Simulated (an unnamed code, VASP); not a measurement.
# Two plane-wave programs on I

The input INCAR:

```
SYSTEM = I
PREC = Accurate
ENCUT = 400
EDIFF = 1E-6
ISMEAR = 0
SIGMA = 0.1
LREAL = .False.
LASPH = .True.
NELM = 200
ALGO = Normal
ISIF = 2
LWAVE = .False.
LCHARG = .False.
ISPIN = 2
MAGMOM = 1
LORBIT = 11
GGA = PE
NBANDS = 14
GGA_COMPAT = .False.
```

The input KPOINTS:

```
Automatic mesh
0
Gamma
  6 6 6
  0 0 0
```

Contents of POSCAR:

```
I
1.0
    0.0000000000      3.9050812520      3.9050812520
    3.9050812520      0.0000000000      3.9050812520
    3.9050812520      3.9050812520      0.0000000000
I
1
Direct
    0.5000000000      0.5000000000      0.5000000000
```

Input for the unnamed code:

```yaml
crystal:
  lattice:
    - [0.0, 3.905081252, 3.905081252]
    - [3.905081252, 0.0, 3.905081252]
    - [3.905081252, 3.905081252, 0.0]
  atoms:
    - { symbol: I, position: [0.5, 0.5, 0.5], spin: 1.0 }
magnetization:
  spin_polarized: true
basis:
  ecutwfc: 500
  fft_grid_basis: typed
kpoints:
  mp_grid: { grid: [6, 6, 6] }
hamiltonian:
  xc: pbe
  pseudopotentials: { kind: paw }
scf:
  occupations: { method: gaussian, width: 0.1 }
output:
  forces: true
  stress: true
  eigenvalues: true
  bader: true
  write_density: true
  volumetric_format: npy
  populations: true
```

Alike in both runs: task single point; functional PBE; k mesh 6 × 6 × 6; occupations gaussian, width 0.1 eV; collinear spin.

|  | VASP | unnamed code |
| --- | --- | --- |
| version | VASP 6.6.1 | unnamed code |
| potentials or method | VASP PAW PBE potentials, release 64 (I), cutoff 400 eV | scalar-relativistic, plane waves, PAW |
| valence electrons in the cell | 7 | 17 |

|  | VASP | unnamed code | unnamed code less VASP |
| --- | --- | --- | --- |
| gap on the k mesh at the Fermi level (eV) | none | none | - |
| net moment per atom (μB) | 1.00 | 1.00 | 0.000 |
| size of the moment on the site where the two differ most (μB) | 0.59 | 0.99 | +0.400 |

Site moments also hang on the region over which each program counts them. A gap of «none» marks a metal or a gap that the smearing closes. VASP's potentials hold 7 valence electrons a cell and the unnamed code's 17, so a difference there can come from the potentials and not from the codes.

Spin-orbit coupling is off throughout.

Time and hardware:

- unnamed code: 13 s of wall time on 1 thread of an Arm Neoverse N1, started by `dft run input.yaml --threads 1 --pin off --max-ram 2560MiB --backend cpu --events-out ev --progress --plain --runs-dir out`.

Each run was timed once on a shared host, so it is rough. A run may also have computed things that aren't shown. The unnamed code was a development build. These times show the scale of the cost.
